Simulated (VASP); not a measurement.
# ZnS (F-43m) in VASP: settings compared

Aim: see how the results for ZnS move with the level of theory and the settings. Levels: LDA, PBEsol. Tasks: dielectric tensor, elastic constants, vibrations by perturbation theory.

All numbers are computed with VASP 6.6.1; they aren't measurements. Logs are shortened: lines on timing, memory, paths and dates and some standing lists are left out, and cuts for length are marked.

### 1 The cell of the first run

It takes space group F-43m (No. 216, cubic). The conventional cell has a = 5.404 Å, b = 5.404 Å, c = 5.404 Å, α = 90.00°, β = 90.00°, γ = 90.00°. Within 3.1 Å of Zn (site symmetry -43m) lie 4 S at 2.34 Å. S (site symmetry -43m) has 4 Zn at 2.34 Å within 3.1 Å.

### 2 Dielectric tensor, LDA

Contents of INCAR:

```
SYSTEM = ZnS
  PREC = Accurate
  ENCUT = 520
  EDIFF = 1E-8
  ISMEAR = 0
  SIGMA = 0.01
  LREAL = .FALSE.
  LASPH = .TRUE.
  NELM = 60
  ALGO = Normal
  ISIF = 2
  LWAVE = .FALSE.
  LCHARG = .FALSE.
  GGA = CA
  LEPSILON = .TRUE.
```

Contents of KPOINTS:

```
Automatic mesh
0
G
  9 9 9
  0 0 0
```

Contents of POSCAR:

```
ZnS
1.0
    0.0000000000      2.7020000000      2.7020000000
    2.7020000000      0.0000000000      2.7020000000
    2.7020000000      2.7020000000      0.0000000000
Zn S
1 1
Direct
    0.7500000000      0.7500000000      0.7500000000
    0.0000000000      0.0000000000      0.0000000000
```

Potentials or basis: VASP PAW LDA potentials, release 64 (Zn, S).

Started as:

```console
$ cat potpaw_LDA.64/Zn/POTCAR potpaw_LDA.64/S/POTCAR > POTCAR
$ mpirun -np 1 vasp_std > vasp.out
```

OUTCAR:

```text
SYSTEM = ZnS
   PREC = Accurate
   ENCUT = 520
   EDIFF = 1E-8
   ISMEAR = 0
   LREAL = .FALSE.
   LASPH = .TRUE.
   NELM = 60
   ISIF = 2
   GGA = CA
   LEPSILON = .TRUE.

 ion  position               nearest neighbor table
   1  0.750  0.750  0.750-   2 2.34   2 2.34   2 2.34   2 2.34
   2  0.000  0.000  0.000-   1 2.34   1 2.34   1 2.34   1 2.34

  LATTYP: Found a face centered cubic cell.
 ALAT       =     5.4040000000

  Lattice vectors:

 A1 = (   0.0000000000,   2.7020000000,   2.7020000000)
 A2 = (   2.7020000000,   0.0000000000,   2.7020000000)
 A3 = (   2.7020000000,   2.7020000000,   0.0000000000)

Analysis of symmetry for initial positions (statically):
=====================================================================
 Subroutine PRICEL returns:
 Original cell was already a primitive cell.

 Routine SETGRP: Setting up the symmetry group for a
 face centered cubic supercell.

 Subroutine GETGRP returns: Found 24 space group operations
 (whereof 24 operations were pure point group operations)
 out of a pool of 48 trial point group operations.

The static configuration has the point symmetry T_d .

Analysis of symmetry for dynamics (positions and initial velocities):
=====================================================================
 Subroutine PRICEL returns:
 Original cell was already a primitive cell.

 Routine SETGRP: Setting up the symmetry group for a
 face centered cubic supercell.

 Subroutine GETGRP returns: Found 24 space group operations
 (whereof 24 operations were pure point group operations)
 out of a pool of 48 trial point group operations.

The dynamic configuration has the point symmetry T_d .

 Subroutine INISYM returns: Found 24 space group operations
 (whereof 24 operations are pure point group operations),
 and found     1 'primitive' translations

----------------------------------------------------------------------------------------

                                     Primitive cell

  volume of cell :      39.4535

  direct lattice vectors                    reciprocal lattice vectors
     0.000000000  2.702000000  2.702000000    -0.185048113  0.185048113  0.185048113
     2.702000000  0.000000000  2.702000000     0.185048113 -0.185048113  0.185048113
     2.702000000  2.702000000  0.000000000     0.185048113  0.185048113 -0.185048113

  length of vectors
     3.821205046  3.821205046  3.821205046     0.320512733  0.320512733  0.320512733

  position of ions in fractional coordinates (direct lattice)
     0.750000000  0.750000000  0.750000000
     0.000000000  0.000000000  0.000000000

  ion indices of the primitive-cell ions
   primitive index   ion index
                 1           1
                 2           2

----------------------------------------------------------------------------------------

 KPOINTS: Automatic mesh

Automatic generation of k-mesh.
 Grid dimensions read from file:
 generate k-points for:    9    9    9

 Generating k-lattice:

  Cartesian coordinates                     Fractional coordinates (reciprocal lattice)
    -0.020560901  0.020560901  0.020560901     0.111111111  0.000000000  0.000000000
     0.020560901 -0.020560901  0.020560901     0.000000000  0.111111111  0.000000000
     0.020560901  0.020560901 -0.020560901     0.000000000  0.000000000  0.111111111

  Length of vectors
[... 80 lines left out ...]
   GGA     = CA    functional components
   LHFCALC =     F    Hartree Fock is set to
   AEXX    =    0.0000 exact exchange contribution
   IVDW    =     0    specifies the selected vdW correction
   LEPSILON=     T    determine dielectric tensor
   LRPA    =     F    only Hartree local field effects (RPA)
 non-spin polarized calculation
 Gauss-broadening in eV      SIGMA  =   0.01
  energy-cutoff  :      520.00
  volume of cell :       39.45
 maximum number of plane-waves:      1073
   NGX = 15   NGY = 15   NGZ = 15

--------------------------------------- Ionic step        1  -------------------------------------------

 number of electron      18.0000000 magnetization

 E-fermi :   1.9646     XC(G=0): -10.0391

 val. band max:        1.9249614626   @ k =   0.0000   0.0000   0.0000
 cond. band min:       3.8140296047   @ k =   0.0000   0.0000   0.0000
 fundamental gap:      1.8890681421
 Fermi energy:         1.9645573751

 k-point     1 :       0.0000    0.0000    0.0000
  band No.  band energies     occupation
      1     -11.1836      2.00000
      2      -4.5714      2.00000
      3      -4.5714      2.00000
      4      -4.5714      2.00000
      5      -4.0900      2.00000
      6      -4.0900      2.00000
      7       1.9250      2.00000
      8       1.9250      2.00000
      9       1.9250      2.00000
     10       3.8140      0.00000
     11       8.1788      0.00000
     12       8.1788      0.00000
     13       8.1788      0.00000
[... 354 lines left out ...]
  band No.  band energies     occupation
      1      -9.9579      2.00000
      2      -4.5935      2.00000
      3      -4.2505      2.00000
      4      -4.2505      2.00000
      5      -4.0176      2.00000
      6      -3.9272      2.00000
      7      -2.5744      2.00000
      8      -0.2661      2.00000
      9      -0.2661      2.00000
     10       5.1768      0.00000
     11       5.8847      0.00000
     12      12.3958      0.00000
     13      13.2952      0.00000

 [... further k-points ...]

  FORCE on cell =-STRESS in cart. coord.  units (eV):
  Direction    XX          YY          ZZ          XY          YZ          ZX
  --------------------------------------------------------------------------------------
  -------------------------------------------------------------------------------------
  Total       -1.0721359     -1.0721359     -1.0721359      0.0000000      0.0000000     -0.0000000
  in kB      -43.5385924    -43.5385924    -43.5385924      0.0000000      0.0000000     -0.0000000
  external PRESSURE =     -43.5385924 kB  Pullay stress =       0.0000000 kB

 VOLUME and BASIS-vectors are now :
 -----------------------------------------------------------------------------
  energy-cutoff  :      520.00
  volume of cell :       39.45
      direct lattice vectors                 reciprocal lattice vectors
     0.000000000  2.702000000  2.702000000    -0.185048113  0.185048113  0.185048113
     2.702000000  0.000000000  2.702000000     0.185048113 -0.185048113  0.185048113
     2.702000000  2.702000000  0.000000000     0.185048113  0.185048113 -0.185048113

 POSITION                                       TOTAL-FORCE (eV/Angst)
 -----------------------------------------------------------------------------------
      4.05300      4.05300      4.05300         0.000000      0.000000      0.000000
      0.00000      0.00000      0.00000        -0.000000     -0.000000     -0.000000
 -----------------------------------------------------------------------------------
    total drift:                                0.000000      0.000000      0.000000

  FREE ENERGIE OF THE ION-ELECTRON SYSTEM (eV)
  ---------------------------------------------------
  free  energy   TOTEN  =        -8.1769916102 eV

  energy  without entropy=       -8.1769916102  energy(sigma->0) =       -8.17699161

 HEAD OF MICROSCOPIC STATIC DIELECTRIC TENSOR (INDEPENDENT PARTICLE, excluding Hartree and local field effects)
 ------------------------------------------------------
           6.729894     0.000000     0.000000
           0.000000     6.729894     0.000000
          -0.000000    -0.000000     6.729894
 ------------------------------------------------------

 Free energy of the ion-electron system (eV)
  ---------------------------------------------------
  ---------------------------------------------------
  free energy    TOTEN  =        -0.60199660 eV

  energy without entropy =       -0.60199660

------------------------ aborting loop because EDIFF is reached ----------------------------------------

--------------------------------------- Ionic step        2  -------------------------------------------

------------------------ aborting loop because EDIFF is reached ----------------------------------------

--------------------------------------- Ionic step        3  -------------------------------------------

 Free energy of the ion-electron system (eV)
  ---------------------------------------------------
  ---------------------------------------------------
  free energy    TOTEN  =        -0.60199650 eV

  energy without entropy =       -0.60199650

------------------------ aborting loop because EDIFF is reached ----------------------------------------

 PIEZOELECTRIC TENSOR FIELD DIRECTION 3  (e Angst)
 -----------------------------------------------------------------------------
    -0.00081 -1.67081  0.00000           ( -0.00000  0.01967  0.00000)
    -1.67081 -0.00081  0.00000           (  0.01967 -0.00000  0.00000)
     0.00000  0.00000 -0.00004           (  0.00000  0.00000 -0.00000)

 PIEZOELECTRIC TENSOR FIELD DIRECTION 3  (C/m^2)
 -----------------------------------------------------------------------------
    -0.00033 -0.67850  0.00000
    -0.67850 -0.00033  0.00000
     0.00000  0.00000 -0.00002

 MACROSCOPIC STATIC DIELECTRIC TENSOR (including local field effects in DFT)
 ------------------------------------------------------
           6.238841     0.000000     0.000000
           0.000000     6.238841     0.000000
          -0.000000    -0.000000     6.238841
 ------------------------------------------------------

 PIEZOELECTRIC TENSOR (including local field effects)  for field in x, y, z        (e  Angst)
          XX          YY          ZZ          XY          YZ          ZX
  --------------------------------------------------------------------------------
  x    -0.00000    -0.00000    -0.00000     0.00000    -1.68606     0.00000
  y     0.00000    -0.00000    -0.00000     0.00000     0.00000    -1.68606
  z    -0.00000    -0.00000    -0.00000    -1.68606     0.00000     0.00000

 PIEZOELECTRIC TENSOR (including local field effects)  for field in x, y, z        (C/m^2)
          XX          YY          ZZ          XY          YZ          ZX
  --------------------------------------------------------------------------------
  x    -0.00000    -0.00000    -0.00000     0.00000    -0.68470     0.00000
  y     0.00000    -0.00000    -0.00000     0.00000     0.00000    -0.68470
  z    -0.00000    -0.00000    -0.00000    -0.68470     0.00000     0.00000

 BORN EFFECTIVE CHARGES (including local field effects) (in |e|, cummulative output)
 ---------------------------------------------------------------------------------
 ion    1
    1     1.99703     0.00000     0.00000
    2     0.00000     1.99703     0.00000
    3     0.00000     0.00000     1.99703
 ion    2
    1    -1.99703     0.00000     0.00000
    2     0.00000    -1.99703     0.00000
    3     0.00000     0.00000    -1.99703
```

Run time: 2.1 min. Hardware: 1 thread of Intel Xeon 6975P-C (Granite Rapids), shared host; peak memory 0.28 GiB.

What came out:

```yaml
Band_gap_on_the_k_mesh: 1.89 eV, direct
Electronic_dielectric_tensor_diagonal: 6.24
Born_charges_mean_of_the_diagonal: Zn +2.00; S -2.00 e
```

Electronic dielectric tensor:
```
6.24 0.00 0.00
0.00 6.24 0.00
0.00 0.00 6.24
```

Born effective charge tensors (e):
atom 1, Zn
```
2.00 0.00 0.00
0.00 2.00 0.00
0.00 0.00 2.00
```
atom 2, S
```
-2.00  0.00  0.00
 0.00 -2.00  0.00
 0.00  0.00 -2.00
```

### 3 Elastic constants, PBEsol

Contents of INCAR:

```
SYSTEM = ZnS
ALGO = Normal
EDIFF = 1E-8
ENCUT = 600
GGA = PS
IBRION = 6
ISIF = 3
ISMEAR = -1
LASPH = .True.
LCHARG = .True.
LREAL = .False.
LWAVE = .False.
NELM = 60
NFREE = 2
NSW = 1
POTIM = 0.015
PREC = Accurate
SIGMA = 0.05
```

Contents of KPOINTS:

```
k-points
0
Gamma
  7 7 7
  0 0 0
```

POSCAR is that of step 2.

Potentials or basis: VASP PAW PBE potentials, release 64 (Zn, S).

Started as:

```console
$ cat potpaw_PBE.64/Zn/POTCAR potpaw_PBE.64/S/POTCAR > POTCAR
$ mpirun -np 1 vasp_std > vasp.out
```

It took 3.1 min on 1 thread of Intel Xeon 6975P-C (Granite Rapids), shared host; peak memory 0.27 GiB.

It converged, with:

| Quantity | Value |
| --- | --- |
| Elastic constants C11, C12, C44 | 99, 56, 48 GPa |
| Voigt bulk modulus | 71 GPa |
| Highest phonon frequency at Γ, LO-TO splitting left out | 267 cm⁻¹ |

Phonon frequencies in cm⁻¹ (negative: imaginary):
```csv
q point,frequencies
"(0.000, 0.000, 0.000)",0 0 0 267 267 267
```

Elastic tensor in Voigt notation (GPa, in the Cartesian axes of the cell as first typed):
```
99 56 56  0  0  0
56 99 56  0  0  0
56 56 99  0  0  0
 0  0  0 48  0  0
 0  0  0  0 48  0
 0  0  0  0  0 48
```

Clamped-ion elastic tensor (GPa):
```
99 56 56  0  0  0
56 99 56  0  0  0
56 56 99  0  0  0
 0  0  0 67  0  0
 0  0  0  0 67  0
 0  0  0  0  0 67
```

Pressure term: the cell is under a tension of 1.8 GPa (a pressure of −1.8 GPa), the mean of the first three numbers on OUTCAR's first "in kB" line. That line isn't among those quoted here. VASP's IBRION = 6 tables leave the pressure out of the nine constants of the upper-left block (C11, C12, …, C33). This is a convention, and it matters only for a stressed cell: the moduli and the test of stability need the slopes of stress against strain, which include it. So 1.8 GPa was taken from those nine, and the others, such as C44, are unchanged. That makes C11 99 GPa in place of 101, and the Voigt bulk modulus 71 GPa in place of 73.

Caveat: the cell is under stress, which shifts elastic constants; the PAW data sets were made with another functional, which shifts forces and pressure a little.

(Part 1 of 2 ends here.)
